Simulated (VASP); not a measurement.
# InSb in VASP: notebook

The runs below take InSb through single point, with PBE+D3(BJ).

Everything below comes from runs of VASP 6.6.1. Logs are shortened: lines on timing, memory, paths and dates and some standing lists are left out, and cuts for length are marked.

### Step 1. The cell of the first run

The cell holds a slab with vacuum, 4 atoms: a = 4.645 Å, b = 4.645 Å, c = 19.049 Å, α = 90.00°, β = 90.00°, γ = 120.00°.

### Step 2. Single point, PBE+D3(BJ)

Input file INCAR:

```
SYSTEM = InSb
  ALGO = Normal
  DIPOL = 0.5 0.5 0.400
  EDIFF = 1E-6
  ENCUT = 400
  GGA = PE
  GGA_COMPAT = .FALSE.
  IDIPOL = 3
  ISIF = 2
  ISMEAR = 0
  IVDW = 12
  LASPH = .TRUE.
  LCHARG = .FALSE.
  LDIPOL = .TRUE.
  LREAL = .FALSE.
  LWAVE = .FALSE.
  NBANDS = 26
  NELM = 120
  NELMDL = -8
  PREC = Accurate
  SIGMA = 0.05
```

Input file KPOINTS:

```
k-points
0
G
  6 6 1
  0 0 0
```

Input file POSCAR:

```
InSb
1.0
    4.6453219063      0.0000000000      0.0000000000
   -2.3226609532      4.0229667796      0.0000000000
    0.0000000000      0.0000000000     19.0491162848
In Sb
2 2
Direct
    0.3333333333      0.6666666667      0.2768925374
    0.6666666667      0.3333333333      0.5642842494
    0.6666666667      0.3333333333      0.2362314310
    1.0000000000      0.0000000000      0.5236231431
```

Potentials or basis: VASP PAW PBE potentials, release 64 (In_d, Sb).

Launch:

```console
$ cat potpaw_PBE.64/In_d/POTCAR potpaw_PBE.64/Sb/POTCAR > POTCAR
$ mpirun -np 1 vasp_std > vasp.out
```

OUTCAR:

```text
SYSTEM = InSb
   EDIFF = 1E-6
   ENCUT = 400
   GGA = PE
   ISIF = 2
   ISMEAR = 0
   IVDW = 12
   LASPH = .TRUE.
   LREAL = .FALSE.
   NELM = 120
   NELMDL = -8
   PREC = Accurate
 IVDW          = 12

 ion  position               nearest neighbor table
   1  0.333  0.667  0.277-   3 2.79   3 2.79   3 2.79
   2  0.667  0.333  0.564-   4 2.79   4 2.79   4 2.79
   3  0.667  0.333  0.236-   1 2.79   1 2.79   1 2.79
   4  0.000  0.000  0.524-   2 2.79   2 2.79   2 2.79

  LATTYP: Found a hexagonal cell.
 ALAT       =     4.6453219063
 C/A-ratio  =     4.1007096320

  Lattice vectors:

 A1 = (   4.6453219063,   0.0000000000,   0.0000000000)
 A2 = (  -2.3226609532,   4.0229667796,   0.0000000000)
 A3 = (   0.0000000000,   0.0000000000,  19.0491162848)

Analysis of symmetry for initial positions (statically):
=====================================================================
 Subroutine PRICEL returns:
 Original cell was already a primitive cell.

 Routine SETGRP: Setting up the symmetry group for a
 hexagonal supercell.

 Subroutine GETGRP returns: Found  6 space group operations
 (whereof  6 operations were pure point group operations)
 out of a pool of 24 trial point group operations.

The static configuration has the point symmetry C_3v.

Analysis of symmetry for dynamics (positions and initial velocities):
=====================================================================
 Subroutine PRICEL returns:
 Original cell was already a primitive cell.

 Routine SETGRP: Setting up the symmetry group for a
 hexagonal supercell.

 Subroutine GETGRP returns: Found  6 space group operations
 (whereof  6 operations were pure point group operations)
 out of a pool of 24 trial point group operations.

The dynamic configuration has the point symmetry C_3v.

 Subroutine INISYM returns: Found  6 space group operations
 (whereof  6 operations are pure point group operations),
 and found     1 'primitive' translations

----------------------------------------------------------------------------------------

                                     Primitive cell

  volume of cell :     355.9894

  direct lattice vectors                    reciprocal lattice vectors
     4.645321906  0.000000000  0.000000000     0.215270334  0.124286385  0.000000000
    -2.322660953  4.022966780  0.000000000     0.000000000  0.248572771  0.000000000
     0.000000000  0.000000000 19.049116285     0.000000000  0.000000000  0.052495874
[... 74 lines left out ...]
   IBRION =     -1    ionic relax: 0-MD 1-quasi-New 2-CG
   NFREE  =      0    steps in history (QN), initial steepest desc. (CG)
   ISIF   =      2    stress and relaxation
   ISYM   =      2    0-nonsym 1-usesym 2-fastsym
   POTIM  = 0.5000    time-step for ionic-motion
   TEBEG  =    0.0;   TEEND  =   0.0 temperature during run
   PSTRESS=    0.0 pullay stress
   NELECT =      36.0000    total number of electrons
   NUPDOWN=      -1.0000    fix difference up-down
   EMIN   =  10.00;   EMAX   =-10.00  energy-range for DOS
   EFERMI =   0.00;   METHOD = LEGACY
   ISMEAR =     0;   SIGMA  =   0.05  broadening in eV -4-tet -1-fermi 0-gaus
   EFERMI_NEDOS =   21; number of points for ismear=-14 and -15
   IALGO  =     38    algorithm
   IMIX   =      4    mixing-type and parameters
     AMIX     =   0.40;   BMIX     =  1.00
     AMIX_MAG =   1.60;   BMIX_MAG =  1.00
  volume/ion in A,a.u.               =      89.00       600.58
  Fermi-wavevector in a.u.,A,eV,Ry     =   0.762717  1.441326  7.915011  0.581737
  Thomas-Fermi vector in A             =   1.862240
   LORBIT       =      0    0 simple, 1 ext, 2 COOP (PROOUT), +10 PAW based schemes
   GGA     = PE    functional components
   LHFCALC =     F    Hartree Fock is set to
   AEXX    =    0.0000 exact exchange contribution
   IVDW    =    12    specifies the selected vdW correction
   LEPSILON=     F    determine dielectric tensor
   LRPA    =     F    only Hartree local field effects (RPA)
 non-spin polarized calculation
 Gauss-broadening in eV      SIGMA  =   0.05
  energy-cutoff  :      400.00
  volume of cell :      355.99
 maximum number of plane-waves:      6493
   NGX = 15   NGY = 15   NGZ = 63

 number of electron      36.0000020 magnetization

 dipolmoment           0.000000      0.000000     -0.132886 electrons x Angstroem

 Free energy of the ion-electron system (eV)
  ---------------------------------------------------
  ext. energy  EPLUGINS =         0.00000000
  ---------------------------------------------------
  free energy    TOTEN  =       -12.38113027 eV

  energy without entropy =      -12.38089253  energy(sigma->0) =      -12.38101140

 E-fermi :  -0.8093     XC(G=0):  -4.2695

 val. band max:       -0.8887964332   @ k =   0.0000   0.0000   0.0000
 cond. band min:      -0.7396669854   @ k =   0.0000   0.0000   0.0000
 fundamental gap:      0.1491294478
 Fermi energy:        -0.8092710871

 k-point     1 :       0.0000    0.0000    0.0000
  band No.  band energies     occupation
      1     -15.7130      2.00000
      2     -15.6485      2.00000
      3     -15.6485      2.00000
      4     -15.5724      2.00000
      5     -15.5724      2.00000
      6     -15.1176      2.00000
[... 192 lines left out ...]
     25       4.3692      0.00000
     26       4.5962      0.00000

------------------------ aborting loop because EDIFF is reached ----------------------------------------

 vacuum level on the upper side and lower side of the slab       (xc-potential included)        -0.679         0.560

 Edisp (eV)   -0.68805

 E8    (eV) :    -0.3374

  FORCE on cell =-STRESS in cart. coord.  units (eV):
  Direction    XX          YY          ZZ          XY          YZ          ZX
  --------------------------------------------------------------------------------------
  -------------------------------------------------------------------------------------
  Total      -0.13052    -0.13052    -0.55954     0.00000     0.00000     0.00000
  in kB      -0.58741    -0.58741    -2.51830     0.00000     0.00000     0.00000
  external pressure =       -1.23 kB  Pullay stress =        0.00 kB

 VOLUME and BASIS-vectors are now :
 -----------------------------------------------------------------------------
  energy-cutoff  :      400.00
  volume of cell :      355.99
      direct lattice vectors                 reciprocal lattice vectors
     4.645321906  0.000000000  0.000000000     0.215270334  0.124286385  0.000000000
    -2.322660953  4.022966780  0.000000000     0.000000000  0.248572771  0.000000000
     0.000000000  0.000000000 19.049116285     0.000000000  0.000000000  0.052495874

 POSITION                                       TOTAL-FORCE (eV/Angst)
 -----------------------------------------------------------------------------------
     -0.00000      2.68198      5.27456        -0.000000      0.000000      0.089380
      2.32266      1.34099     10.74912         0.000000      0.000000     -0.016512
      2.32266      1.34099      4.50000         0.000000     -0.000000      0.014719
      0.00000      0.00000      9.97456         0.000000      0.000000     -0.087587
 -----------------------------------------------------------------------------------
    total drift:                                0.000001     -0.000000     -0.001295

  FREE ENERGIE OF THE ION-ELECTRON SYSTEM (eV)
  ---------------------------------------------------
  free  energy   TOTEN  =       -13.0691796125 eV

  energy  without entropy=      -13.0689418775  energy(sigma->0) =      -13.06906074

 vacuum level on the upper side and lower side of the slab         2.810         4.118
```

OSZICAR:

```text
N       E                     dE             d eps       ncg     rms          rms(c)
DAV:   1     0.238523974715E+03    0.23852E+03   -0.12407E+04   396   0.898E+02
DAV:   2     0.659010181915E+01   -0.23193E+03   -0.22854E+03   422   0.259E+02
DAV:   3    -0.121828382605E+02   -0.18773E+02   -0.18695E+02   468   0.101E+02
[... 16 lines left out ...]
DAV:  20    -0.123810852478E+02   -0.59456E-04   -0.15907E-06   330   0.494E-03    0.133E-03
DAV:  21    -0.123811223726E+02   -0.37125E-04   -0.12817E-06   326   0.397E-03    0.990E-04
DAV:  22    -0.123811275733E+02   -0.52007E-05   -0.14256E-07   338   0.165E-03    0.548E-04
DAV:  23    -0.123811302539E+02   -0.26806E-05   -0.20796E-07   274   0.135E-03    0.179E-04
DAV:  24    -0.123811302662E+02   -0.12336E-07   -0.39961E-08   302   0.847E-04
   1 F= -.13069180E+02 E0= -.13069061E+02  d E =-.237735E-03
```

Run time: 74 s. Hardware: 1 thread of Intel Xeon Platinum 8559C (Emerald Rapids), shared host; peak memory 0.34 GiB.

What came out:

* Free energy: -13.0692 eV
* Largest force: 0.089 eV/Å
* Band gap on the k mesh: 0.15 eV, direct
* Dispersion energy per atom: -0.172 eV

Forces in eV/Å, atoms in the order of the input:
```
In   0.000  0.000  0.089
In   0.000  0.000 -0.017
Sb   0.000  0.000  0.015
Sb   0.000  0.000 -0.088
```

Caveat: spin-orbit coupling is left out, which moves the levels of the heavy elements.

### Step 3. Single point, PBE+D3(BJ)

Input file INCAR:

```
SYSTEM = InSb
PREC = Accurate
ENCUT = 400
EDIFF = 1E-6
ISMEAR = 0
SIGMA = 0.05
LREAL = .False.
LASPH = .True.
NELM = 120
ALGO = Normal
ISIF = 2
LWAVE = .False.
LCHARG = .False.
LDIPOL = .True.
IDIPOL = 3
DIPOL = 0.5 0.5 0.376
GGA = PE
IVDW = 12
NBANDS = 26
GGA_COMPAT = .False.
NELMDL = -8
```

Input file KPOINTS:

```
regular mesh
0
Gamma
  6 6 1
  0 0 0
```

Input file POSCAR:

```
InSb
1.0
    4.6453219063      0.0000000000      0.0000000000
   -2.3226609532      4.0229667796      0.0000000000
    0.0000000000      0.0000000000     19.0491162848
In Sb
2 2
Direct
    0.3333333333      0.6666666667      0.2768925374
    0.0000000000      1.0000000000      0.5154630870
    0.6666666667      0.3333333333      0.2362314310
    0.3333333333      0.6666666667      0.4748019807
```

Potentials or basis: VASP PAW PBE potentials, release 64 (In_d, Sb).

Launch:

```console
$ cat potpaw_PBE.64/In_d/POTCAR potpaw_PBE.64/Sb/POTCAR > POTCAR
$ mpirun -np 1 vasp_std > vasp.out
```

It took 78 s on 1 thread of Intel Xeon Platinum 8559C (Emerald Rapids), shared host; peak memory 0.34 GiB.

The run converged. Its results:

```
Free energy                : -13.3139 eV
Largest force              : 0.389 eV/Å
Band gap on the k mesh     : 0.06 eV, direct
Dispersion energy per atom : -0.195 eV
```

Forces in eV/Å, atoms in the order of the input:
```
In   0.000  0.000  0.389
In   0.000  0.000 -0.055
Sb   0.000  0.000 -0.037
Sb   0.000  0.000 -0.296
```

Levels at points of the mesh, in eV from the valence-band top:
```tsv
k point	band 14	band 15	band 16	band 17	band 18	band 19	band 20	band 21	band 22	band 23
(0.00, 0.00, 0.00)	-2.09	-0.79	-0.79	0.00	0.00	0.06	0.74	1.95	3.34	3.34
(0.50, 0.00, 0.00)	-5.00	-1.95	-1.56	-1.16	-0.57	0.56	1.48	1.55	2.46	4.63
```

Caveat: spin-orbit coupling is left out, which moves the levels of the heavy elements.

### Step 4. Single point, PBE+D3(BJ)

Input file INCAR:

```
SYSTEM = InSb
PREC     = Accurate       ! precision mode
ENCUT    = 400            ! plane-wave cutoff, eV
EDIFF    = 1E-6           ! SCF threshold, eV
ISMEAR   = 0              ! smearing method
SIGMA    = 0.05           ! smearing width, eV
LREAL    = .FALSE.        ! projectors in reciprocal space
LASPH    = .TRUE.         ! aspherical terms in the spheres
NELM     = 120            ! most SCF steps
ALGO     = Normal         ! electronic algorithm
ISIF     = 2              ! what is computed and relaxed
LWAVE    = .FALSE.        ! write WAVECAR
LCHARG   = .FALSE.        ! write CHGCAR
LDIPOL   = .TRUE.       
IDIPOL   = 3            
DIPOL    = 0.5 0.5 0.390
GGA      = PE             ! functional
IVDW     = 12             ! dispersion correction
NBANDS   = 26             ! bands
GGA_COMPAT= .FALSE.      
NELMDL   = -8
```

Input file KPOINTS:

```
Automatic mesh
0
G
  6 6 1
  0 0 0
```

Input file POSCAR:

```
InSb
1.0
    4.6453219063      0.0000000000      0.0000000000
   -2.3226609532      4.0229667796      0.0000000000
    0.0000000000      0.0000000000     19.0491162848
In Sb
2 2
Direct
    0.3333333333      0.6666666667      0.2768925374
    0.0000000000      1.0000000000      0.5432859000
    0.6666666667      0.3333333333      0.2362314310
    0.3333333333      0.6666666667      0.5026247937
```

Launch:

```console
$ cat potpaw_PBE.64/In_d/POTCAR potpaw_PBE.64/Sb/POTCAR > POTCAR
$ mpirun -np 1 vasp_std > vasp.out
```

Wall time 70 s (1 thread of Intel Xeon Platinum 8559C (Emerald Rapids), shared host); peak memory 0.34 GiB.

Results (log left out):

- Free energy: -13.1622 eV
- Largest force: 0.229 eV/Å
- Band gap on the k mesh: 0.07 eV, direct
- Dispersion energy per atom: -0.180 eV

Forces on the atoms (eV/Å):
```
In   0.000  0.000  0.229
In   0.000  0.000 -0.054
Sb   0.000  0.000 -0.008
Sb   0.000  0.000 -0.167
```

Levels at points of the mesh, in eV from the valence-band top:
```
           k point  band 16  band 17  band 18  band 19  band 20  band 21
(0.00, 0.00, 0.00)    -0.70     0.00     0.00     0.07     0.74     2.03
(0.50, 0.00, 0.00)    -1.33    -1.16    -0.53     0.59     1.36     1.62
```

Caveat: spin-orbit coupling is left out, which moves the levels of the heavy elements.
